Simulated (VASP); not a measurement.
# PtSe2 in VASP: single point with PBE

Aim: the single point of PtSe2 with PBE.

Program: VASP 6.6.1. These are calculated values, not measurements. Logs are shortened: lines on timing, memory, paths and dates and some standing lists are left out, and cuts for length are marked.

## (1) The cell of the first run

The cell holds a sheet with vacuum, 3 atoms: a = 3.730 Å, b = 3.730 Å, c = 16.620 Å, α = 90.00°, β = 90.00°, γ = 120.00°.

## (2) Single point, PBE

Input file INCAR:

```
PREC     = Accurate       # precision mode
ENCUT    = 400            # plane-wave cutoff, eV
EDIFF    = 1E-6           # SCF threshold, eV
ISMEAR   = 0              # smearing method
SIGMA    = 0.03           # smearing width, eV
LREAL    = False          # projectors in reciprocal space
LASPH    = True           # aspherical terms in the spheres
NELM     = 120            # most SCF steps
ALGO     = Normal         # electronic algorithm
ISIF     = 2              # what is computed and relaxed
LWAVE    = False          # write WAVECAR
LCHARG   = True           # write CHGCAR
LDIPOL   = True         
IDIPOL   = 3            
DIPOL    = 0.5 0.5 0.500
GGA      = PE             # functional
LELF     = True           # ELF
LVHAR    = True         
LVACPOTAV= True         
NBANDS   = 18             # bands
GGA_COMPAT= False        
NELMDL   = -8
```

Input file KPOINTS:

```
Automatic mesh
0
Gamma
  12 12 1
```

Input file POSCAR:

```
PtSe2
1.0
    3.7300000000      0.0000000000      0.0000000000
   -1.8650000000      3.2302747561      0.0000000000
    0.0000000000      0.0000000000     16.6200000000
Se Pt
2 1
Direct
    0.3333330000      0.6666670000      0.4211793020
    0.6666670000      0.3333330000      0.5788206980
    0.0000000000      0.0000000000      0.5000000000
```

Potentials or basis: VASP PAW PBE potentials, release 64 (Se, Pt).

Run with:

```sh
$ cat potpaw_PBE.64/Se/POTCAR potpaw_PBE.64/Pt/POTCAR > POTCAR
$ mpirun -np 1 vasp_std > vasp.out
```

OUTCAR:

```text
PREC = Accurate
   ENCUT = 400
   EDIFF = 1E-6
   ISMEAR = 0
   LREAL = False
   LASPH = True
   NELM = 120
   ISIF = 2
   GGA = PE
   NELMDL = -8

 ion  position               nearest neighbor table
   1  0.333  0.667  0.421-   3 2.52   3 2.52   3 2.52
   2  0.667  0.333  0.579-   3 2.52   3 2.52   3 2.52
   3  0.000  0.000  0.500-   1 2.52   2 2.52   1 2.52   2 2.52   2 2.52   1 2.52

  LATTYP: Found a hexagonal cell.
 ALAT       =     3.7300000000
 C/A-ratio  =     4.4557640751

  Lattice vectors:

 A1 = (   3.7300000000,   0.0000000000,   0.0000000000)
 A2 = (  -1.8650000000,   3.2302747561,   0.0000000000)
 A3 = (   0.0000000000,   0.0000000000,  16.6200000000)

Analysis of symmetry for initial positions (statically):
=====================================================================
 Subroutine PRICEL returns:
 Original cell was already a primitive cell.

 Routine SETGRP: Setting up the symmetry group for a
 hexagonal supercell.

 Subroutine GETGRP returns: Found 12 space group operations
 (whereof 12 operations were pure point group operations)
 out of a pool of 24 trial point group operations.

The static configuration has the point symmetry D_3d.

Analysis of symmetry for dynamics (positions and initial velocities):
=====================================================================
 Subroutine PRICEL returns:
 Original cell was already a primitive cell.

 Routine SETGRP: Setting up the symmetry group for a
 hexagonal supercell.

 Subroutine GETGRP returns: Found 12 space group operations
 (whereof 12 operations were pure point group operations)
 out of a pool of 24 trial point group operations.

The dynamic configuration has the point symmetry D_3d.

 Subroutine INISYM returns: Found 12 space group operations
 (whereof 12 operations are pure point group operations),
 and found     1 'primitive' translations

----------------------------------------------------------------------------------------

                                     Primitive cell

  volume of cell :     200.2531

  direct lattice vectors                    reciprocal lattice vectors
     3.730000000  0.000000000  0.000000000     0.268096515  0.154785595  0.000000000
    -1.865000000  3.230274756  0.000000000     0.000000000  0.309571190  0.000000000
     0.000000000  0.000000000 16.620000000     0.000000000  0.000000000  0.060168472

  length of vectors
     3.730000000  3.730000000 16.620000000     0.309571190  0.309571190  0.060168472

  position of ions in fractional coordinates (direct lattice)
     0.333333000  0.666667000  0.421179302
     0.666667000  0.333333000  0.578820698
[... 79 lines left out ...]
   ISIF   =      2    stress and relaxation
   ISYM   =      2    0-nonsym 1-usesym 2-fastsym
   POTIM  = 0.5000    time-step for ionic-motion
   TEBEG  =    0.0;   TEEND  =   0.0 temperature during run
   PSTRESS=    0.0 pullay stress
   NELECT =      22.0000    total number of electrons
   NUPDOWN=      -1.0000    fix difference up-down
   EMIN   =  10.00;   EMAX   =-10.00  energy-range for DOS
   EFERMI =   0.00;   METHOD = LEGACY
   ISMEAR =     0;   SIGMA  =   0.03  broadening in eV -4-tet -1-fermi 0-gaus
   EFERMI_NEDOS =   21; number of points for ismear=-14 and -15
   IALGO  =     38    algorithm
   IMIX   =      4    mixing-type and parameters
     AMIX     =   0.40;   BMIX     =  1.00
     AMIX_MAG =   1.60;   BMIX_MAG =  1.00
  volume/ion in A,a.u.               =      66.75       450.46
  Fermi-wavevector in a.u.,A,eV,Ry     =   0.784072  1.481681  8.364439  0.614769
  Thomas-Fermi vector in A             =   1.888130
   LORBIT       =      0    0 simple, 1 ext, 2 COOP (PROOUT), +10 PAW based schemes
   GGA     = PE    functional components
   LHFCALC =     F    Hartree Fock is set to
   AEXX    =    0.0000 exact exchange contribution
   IVDW    =     0    specifies the selected vdW correction
   LEPSILON=     F    determine dielectric tensor
   LRPA    =     F    only Hartree local field effects (RPA)
 non-spin polarized calculation
 Gauss-broadening in eV      SIGMA  =   0.03
  energy-cutoff  :      400.00
  volume of cell :      200.25
 maximum number of plane-waves:      3666
   NGX = 13   NGY = 13   NGZ = 55

 dipolmoment           0.000000      0.000000     -0.000000 electrons x Angstroem

 number of electron      21.9999988 magnetization

 dipolmoment           0.000000      0.000000      0.000000 electrons x Angstroem

 Free energy of the ion-electron system (eV)
  ---------------------------------------------------
  ext. energy  EPLUGINS =         0.00000000
  ---------------------------------------------------
  free energy    TOTEN  =       -14.29319049 eV

  energy without entropy =      -14.29319049  energy(sigma->0) =      -14.29319049

 E-fermi :  -2.1696     XC(G=0):  -4.0252

 val. band max:       -2.3314653598   @ k =   0.0833   0.0000   0.0000
 cond. band min:      -0.9365289071   @ k =   0.2500   0.0000   0.0000
 fundamental gap:      1.3949364527
 Fermi energy:        -2.1696422679

 k-point     1 :       0.0000    0.0000    0.0000
  band No.  band energies     occupation
      1     -16.3137      2.00000
      2     -14.5228      2.00000
      3      -7.3983      2.00000
      4      -7.3983      2.00000
      5      -7.3775      2.00000
      6      -5.1576      2.00000
[... 376 lines left out ...]
      5      -7.1682      2.00000
      6      -5.7449      2.00000
[... 10 lines left out ...]
     17       6.4626      0.00000
     18       6.6135      0.00000

------------------------ aborting loop because EDIFF is reached ----------------------------------------

  FORCE on cell =-STRESS in cart. coord.  units (eV):
  Direction    XX          YY          ZZ          XY          YZ          ZX
  --------------------------------------------------------------------------------------
  -------------------------------------------------------------------------------------
  Total        0.4983741      0.4983741      0.2147905      0.0000000      0.0000000     -0.0000000
  in kB        3.9873721      3.9873721      1.7184872      0.0000000      0.0000000     -0.0000000
  external PRESSURE =       3.2310771 kB  Pullay stress =       0.0000000 kB

 VOLUME and BASIS-vectors are now :
 -----------------------------------------------------------------------------
  energy-cutoff  :      400.00
  volume of cell :      200.25
      direct lattice vectors                 reciprocal lattice vectors
     3.730000000  0.000000000  0.000000000     0.268096515  0.154785595  0.000000000
    -1.865000000  3.230274756  0.000000000     0.000000000  0.309571190  0.000000000
     0.000000000  0.000000000 16.620000000     0.000000000  0.000000000  0.060168472

 POSITION                                       TOTAL-FORCE (eV/Angst)
 -----------------------------------------------------------------------------------
     -0.00000      2.15352      7.00000         0.000000      0.000000     -0.092175
      1.86500      1.07676      9.62000        -0.000000      0.000000      0.092175
      0.00000      0.00000      8.31000         0.000000      0.000000      0.000000
 -----------------------------------------------------------------------------------
    total drift:                                0.000000      0.000000      0.000000

  FREE ENERGIE OF THE ION-ELECTRON SYSTEM (eV)
  ---------------------------------------------------
  free  energy   TOTEN  =       -14.2931904896 eV

  energy  without entropy=      -14.2931904896  energy(sigma->0) =      -14.29319049

 vacuum level on the upper side and lower side of the slab         3.374         3.374
```

OSZICAR:

```text
N       E                     dE             d eps       ncg     rms          rms(c)
DAV:   1     0.136210109219E+03    0.13621E+03   -0.69755E+03   684   0.756E+02
DAV:   2    -0.385824711286E+01   -0.14007E+03   -0.13471E+03   970   0.163E+02
DAV:   3    -0.149652735279E+02   -0.11107E+02   -0.11034E+02   830   0.542E+01
[... 16 lines left out ...]
DAV:  20    -0.142931723351E+02   -0.76866E-05   -0.11450E-06   694   0.848E-03    0.273E-03
DAV:  21    -0.142931835090E+02   -0.11174E-04   -0.12374E-06   642   0.533E-03    0.328E-03
DAV:  22    -0.142931857647E+02   -0.22557E-05   -0.64974E-08   712   0.148E-03    0.226E-03
DAV:  23    -0.142931898655E+02   -0.41008E-05   -0.20450E-07   586   0.190E-03    0.554E-04
DAV:  24    -0.142931904896E+02   -0.62409E-06   -0.13248E-08   682   0.624E-04
   1 F= -.14293190E+02 E0= -.14293190E+02  d E =-.186206E-15
```

It took 61 s on 1 thread of Intel Xeon 8481C, shared host; peak memory 0.25 GiB.

What came out:

| Item | Value |
| --- | --- |
| Free energy | -14.2932 eV |
| Largest force | 0.092 eV/Å |
| Band gap on the k mesh | 1.40 eV (least direct gap 1.61 eV) |

Forces on the atoms (eV/Å):
```
Se   0.000  0.000 -0.092
Se   0.000  0.000  0.092
Pt   0.000  0.000  0.000
```

Levels at points of the mesh, in eV from the valence-band top:
| k point | band 7 | band 8 | band 9 | band 10 | band 11 | band 12 | band 13 | band 14 | band 15 | band 16 |
| --- | --- | --- | --- | --- | --- | --- | --- | --- | --- | --- |
| (0.00, 0.00, 0.00) | -2.83 | -1.22 | -0.59 | 0.00 | 0.00 | 2.97 | 2.97 | 4.52 | 5.31 | 5.67 |
| (0.50, 0.00, 0.00) | -2.29 | -2.28 | -1.94 | -1.81 | -1.38 | 2.40 | 2.72 | 4.71 | 6.20 | 7.66 |

Caveat: spin-orbit coupling is left out, which moves the levels of the heavy elements.
